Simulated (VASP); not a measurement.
# H6C2O (Pc) in VASP: single point with PBE+D3(BJ)

Aim: the single point of H6C2O with PBE+D3(BJ).

Everything below comes from runs of VASP 6.6.1. Logs are shortened: lines on timing, memory, paths and dates and some standing lists are left out, and cuts for length are marked.

### Step 1. The cell of the first run

Symmetry: Pc, No. 7, monoclinic system. The conventional cell has a = 5.411 Å, b = 6.886 Å, c = 8.156 Å, α = 90.00°, β = 101.94°, γ = 90.00°. H (site symmetry 1) has 1 O at 1.00 Å within 1.4 Å. Within 1.4 Å of H (site symmetry 1) lie 1 O at 1.00 Å. Within 1.5 Å of H (site symmetry 1) lie 1 C at 1.10 Å. H (site symmetry 1) has 1 C at 1.10 Å within 1.5 Å. Within 1.5 Å of H (site symmetry 1) lie 1 C at 1.10 Å. H (site symmetry 1) has 1 C at 1.10 Å within 1.5 Å. H (site symmetry 1) has 1 C at 1.10 Å within 1.5 Å. Within 1.5 Å of H (site symmetry 1) lie 1 C at 1.10 Å.

### Step 2. Single point, PBE+D3(BJ)

Input file INCAR:

```
  PREC = Accurate
  ENCUT = 520
  EDIFF = 1E-6
  ISMEAR = 0
  SIGMA = 0.1
  LREAL = Auto
  LASPH = T
  NELM = 80
  ALGO = Normal
  ISIF = 2
  LWAVE = F
  LCHARG = F
  GGA = PE
  IVDW = 12
  NBANDS = 64
```

Input file KPOINTS:

```
regular mesh
0
Gamma
  4 4 4
```

Input file POSCAR:

```
H6C2O
1.0
    5.4108092223      0.0000000000      0.0227898491
    0.0000000000      6.8858183677      0.0000000000
   -1.7212573068      0.0000000000      7.9725589319
H C O
24 8 4
Direct
    0.9517955521      0.0124167236      0.1775621378
    0.9517955521      0.9875832764      0.6775621378
    0.9130626803      0.1565405725      0.4351347179
    0.9130626803      0.8434594275      0.9351347179
    0.4866120791      0.1261787856      0.4409075987
    0.4866120791      0.8738212144      0.9409075987
    0.5819697971      0.3733920634      0.4531212511
    0.5819697971      0.6266079366      0.9531212511
    0.6422525374      0.3638340119      0.7651007813
    0.6422525374      0.6361659881      0.2651007813
    0.5569707061      0.1136898163      0.7562682431
    0.5569707061      0.8863101837      0.2562682431
    0.3294160894      0.2902453520      0.6690623845
    0.3294160894      0.7097546480      0.1690623845
    0.0325688034      0.4216201292      0.2296144601
    0.0325688034      0.5783798708      0.7296144601
    0.8206313684      0.3108315794      0.0610348004
    0.8206313684      0.6891684206      0.5610348004
    0.1871042266      0.1571690312      0.9626224543
    0.1871042266      0.8428309688      0.4626224543
    0.4002906457      0.2699397778      0.1314754846
    0.4002906457      0.7300602222      0.6314754846
    0.2134762442      0.4138424798      0.9712332086
    0.2134762442      0.5861575202      0.4712332086
    0.0058819043      0.2941142877      0.1467909537
    0.0058819043      0.7058857123      0.6467909537
    0.6072874074      0.2333020024      0.5202628522
    0.6072874074      0.7666979976      0.0202628522
    0.5299816093      0.2517249308      0.6875410285
    0.5299816093      0.7482750692      0.1875410285
    0.2141086171      0.2824748247      0.0475882876
    0.2141086171      0.7175251753      0.5475882876
    0.0023222727      0.1277581132      0.2518823863
    0.0023222727      0.8722418868      0.7518823863
    0.8679674594      0.1766380961      0.5468969693
    0.8679674594      0.8233619039      0.0468969693
```

Potentials or basis: VASP PAW PBE potentials, release 64 (H, C, O).

Started as:

```sh
$ cat potpaw_PBE.64/H/POTCAR potpaw_PBE.64/C/POTCAR potpaw_PBE.64/O/POTCAR > POTCAR
$ mpirun -np 1 vasp_std > vasp.out
```

OUTCAR:

```text
PREC = Accurate
   ENCUT = 520
   EDIFF = 1E-6
   ISMEAR = 0
   LREAL = Auto
   LASPH = T
   NELM = 80
   ISIF = 2
   GGA = PE
   IVDW = 12
 IVDW          = 12

 ion  position               nearest neighbor table
   1  0.952  0.012  0.178-  33 1.00
   2  0.952  0.988  0.678-  34 1.00
   3  0.913  0.157  0.435-  35 1.00
   4  0.913  0.843  0.935-  36 1.00
   5  0.487  0.126  0.441-  27 1.10
   6  0.487  0.874  0.941-  28 1.10
[... 16 lines left out ...]
  23  0.213  0.414  0.971-  31 1.10
  24  0.213  0.586  0.471-  32 1.10
  25  0.006  0.294  0.147-  15 1.10  17 1.10  33 1.43  31 1.52
  26  0.006  0.706  0.647-  16 1.10  18 1.10  34 1.43  32 1.52
  27  0.607  0.233  0.520-   5 1.10   7 1.10  35 1.44  29 1.51
  28  0.607  0.767  0.020-   6 1.10   8 1.10  36 1.44  30 1.51
  29  0.530  0.252  0.688-  13 1.10  11 1.10   9 1.10  27 1.51
  30  0.530  0.748  0.188-  14 1.10  12 1.10  10 1.10  28 1.51
  31  0.214  0.282  0.048-  19 1.10  21 1.10  23 1.10  25 1.52
  32  0.214  0.718  0.548-  20 1.10  22 1.10  24 1.10  26 1.52
  33  0.002  0.128  0.252-   1 1.00  25 1.43
  34  0.002  0.872  0.752-   2 1.00  26 1.43
  35  0.868  0.177  0.547-   3 1.00  27 1.44
  36  0.868  0.823  0.047-   4 1.00  28 1.44

  LATTYP: Found a simple monoclinic cell.
 ALAT       =     5.4108572165
 B/A-ratio  =     1.2725928799
 C/A-ratio  =     1.5073860203
 COS(beta)  =    -0.2069164771

  Lattice vectors:

 A1 = (   5.4108092223,   0.0000000000,   0.0227898491)
 A2 = (   0.0000000000,   6.8858183677,   0.0000000000)
 A3 = (  -1.7212573068,   0.0000000000,   7.9725589319)

Analysis of symmetry for initial positions (statically):
=====================================================================
 Subroutine PRICEL returns:
 Original cell was already a primitive cell.

 Routine SETGRP: Setting up the symmetry group for a
 simple monoclinic supercell.

 Subroutine GETGRP returns: Found  2 space group operations
 (whereof  1 operations were pure point group operations)
 out of a pool of  4 trial point group operations.

The static configuration has the point symmetry C_1 .
 The point group associated with its full space group is C_1h.

Analysis of symmetry for dynamics (positions and initial velocities):
=====================================================================
 Subroutine PRICEL returns:
 Original cell was already a primitive cell.

[... 179 lines left out ...]
   NSW    =      0    number of steps for IOM
   IBRION =     -1    ionic relax: 0-MD 1-quasi-New 2-CG
   NFREE  =      0    steps in history (QN), initial steepest desc. (CG)
   ISIF   =      2    stress and relaxation
   ISYM   =      2    0-nonsym 1-usesym 2-fastsym
   POTIM  = 0.5000    time-step for ionic-motion
   TEBEG  =    0.0;   TEEND  =   0.0 temperature during run
   PSTRESS=    0.0 pullay stress
   NELECT =      80.0000    total number of electrons
   NUPDOWN=      -1.0000    fix difference up-down
   EMIN   =  10.00;   EMAX   =-10.00  energy-range for DOS
   EFERMI =   0.00;   METHOD = LEGACY
   ISMEAR =     0;   SIGMA  =   0.10  broadening in eV -4-tet -1-fermi 0-gaus
   EFERMI_NEDOS =   21; number of points for ismear=-14 and -15
   IALGO  =     38    algorithm
   IMIX   =      4    mixing-type and parameters
     AMIX     =   0.40;   BMIX     =  1.00
     AMIX_MAG =   1.60;   BMIX_MAG =  1.00
  volume/ion in A,a.u.               =       8.26        55.73
  Fermi-wavevector in a.u.,A,eV,Ry     =   1.056902  1.997255 15.198278  1.117042
  Thomas-Fermi vector in A             =   2.192155
   LORBIT       =      0    0 simple, 1 ext, 2 COOP (PROOUT), +10 PAW based schemes
   GGA     = PE    functional components
   LHFCALC =     F    Hartree Fock is set to
   AEXX    =    0.0000 exact exchange contribution
   IVDW    =    12    specifies the selected vdW correction
   LEPSILON=     F    determine dielectric tensor
   LRPA    =     F    only Hartree local field effects (RPA)
 non-spin polarized calculation
 Gauss-broadening in eV      SIGMA  =   0.10
  energy-cutoff  :      520.00
  volume of cell :      297.31
 maximum number of plane-waves:      8036
   NGX = 21   NGY = 25   NGZ = 31

 number of electron      80.0000009 magnetization

 Free energy of the ion-electron system (eV)
  ---------------------------------------------------
  ext. energy  EPLUGINS =         0.00000000
  ---------------------------------------------------
  free energy    TOTEN  =      -188.93477949 eV

  energy without entropy =     -188.93477949  energy(sigma->0) =     -188.93477949

 E-fermi :  -1.6164     XC(G=0):  -7.6385

 val. band max:       -2.0516555692   @ k =   0.0000   0.5000   0.0000
 cond. band min:       3.6500904912   @ k =   0.0000   0.0000   0.0000
 fundamental gap:      5.7017460604
 Fermi energy:        -1.6163663531

 k-point     1 :       0.0000    0.0000    0.0000
  band No.  band energies     occupation
      1     -21.6555      2.00000
      2     -21.2996      2.00000
      3     -21.2739      2.00000
      4     -20.9012      2.00000
      5     -14.5919      2.00000
      6     -14.4197      2.00000
[... 1309 lines left out ...]
     51       6.7317      0.00000
     52       6.7317      0.00000

 [... further k-points ...]

 [bands above 52 left out]

------------------------ aborting loop because EDIFF is reached ----------------------------------------

 Edisp (eV)   -1.71900

 E8    (eV) :    -0.3761

  FORCE on cell =-STRESS in cart. coord.  units (eV):
  Direction    XX          YY          ZZ          XY          YZ          ZX
  --------------------------------------------------------------------------------------
  -------------------------------------------------------------------------------------
  Total      -0.00411     0.02556    -0.23004     0.00000     0.00000    -0.00311
  in kB      -0.02217     0.13775    -1.23964     0.00000     0.00000    -0.01676
  external pressure =       -0.37 kB  Pullay stress =        0.00 kB

 VOLUME and BASIS-vectors are now :
 -----------------------------------------------------------------------------
  energy-cutoff  :      520.00
  volume of cell :      297.31
      direct lattice vectors                 reciprocal lattice vectors
     5.410809222  0.000000000  0.022789849     0.184647331  0.000000000  0.039864938
     0.000000000  6.885818368  0.000000000     0.000000000  0.145226021  0.000000000
    -1.721257307  0.000000000  7.972558932    -0.000527821  0.000000000  0.125316287

 POSITION                                       TOTAL-FORCE (eV/Angst)
 -----------------------------------------------------------------------------------
      4.84435      0.08550      1.43732        -0.013577     -0.093725     -0.024178
      3.98373      6.80032      5.42360        -0.013577      0.093725     -0.024178
      4.19143      1.07791      3.48995         0.058733     -0.016840     -0.054174
      3.33080      5.80791      7.47623         0.058733      0.016840     -0.054174
      1.87405      0.86884      3.52625        -0.018367     -0.017908     -0.014158
      1.01342      6.01697      7.51253        -0.018367      0.017908     -0.014158
[... 28 lines left out ...]
      3.75506      1.21630      4.37995         0.106633     -0.051046      0.064677
      4.61568      5.66952      0.39367         0.106633      0.051046      0.064677
 -----------------------------------------------------------------------------------
    total drift:                                0.034017      0.000000     -0.005459

  FREE ENERGIE OF THE ION-ELECTRON SYSTEM (eV)
  ---------------------------------------------------
  free  energy   TOTEN  =      -190.6537786331 eV

  energy  without entropy=     -190.6537786331  energy(sigma->0) =     -190.65377863
```

stdout:

```text
POSCAR found type information on POSCAR H C O
 POSCAR found :  3 types and      36 ions
 scaLAPACK will be used
 LDA part: xc-table for (Slater+PW92), standard interpolation
 POSCAR, INCAR and KPOINTS ok, starting setup
 FFT: planning ... GRIDC
 FFT: planning ... GRID_SOFT
 FFT: planning ... GRID
 WAVECAR not read
 entering main loop
```

Wall time 17 min (1 thread of Intel Xeon (Emerald Rapids), shared host); peak memory 0.58 GiB.

What came out:

| Property | Result |
| --- | --- |
| Free energy | -190.6538 eV |
| Pressure | 0.0 GPa |
| Largest force | 0.135 eV/Å |
| Band gap on the k mesh | 5.70 eV (least direct gap 5.75 eV) |
| Dispersion energy per atom | -0.048 eV |

Forces in eV/Å, atoms in the order of the input:
```
H   -0.014 -0.094 -0.024
H   -0.014  0.094 -0.024
H    0.059 -0.017 -0.054
H    0.059  0.017 -0.054
H   -0.018 -0.018 -0.014
H   -0.018  0.018 -0.014
H   -0.007  0.024 -0.018
H   -0.007 -0.024 -0.018
H    0.009  0.018  0.016
H    0.009 -0.018  0.016
H   -0.001 -0.021  0.010
H   -0.001  0.021  0.010
H   -0.016  0.000  0.000
H   -0.016  0.000  0.000
H    0.000  0.010  0.013
H    0.000 -0.010  0.013
H   -0.023  0.014 -0.019
H   -0.023 -0.014 -0.019
H    0.003 -0.020 -0.014
H    0.003  0.020 -0.014
H    0.004 -0.002  0.019
H    0.004  0.002  0.019
H    0.007  0.031 -0.019
H    0.007 -0.031 -0.019
C    0.037  0.115 -0.057
C    0.037 -0.115 -0.057
C   -0.108  0.029 -0.011
C   -0.108 -0.029 -0.011
C   -0.008  0.011  0.012
C   -0.008 -0.011  0.012
C   -0.009 -0.007 -0.015
C   -0.009  0.007 -0.015
O   -0.020 -0.053  0.111
O   -0.020  0.053  0.111
O    0.107 -0.051  0.065
O    0.107  0.051  0.065
```

A k mesh can miss the band edges. As with any semilocal functional, this PBE gap is likely too small.
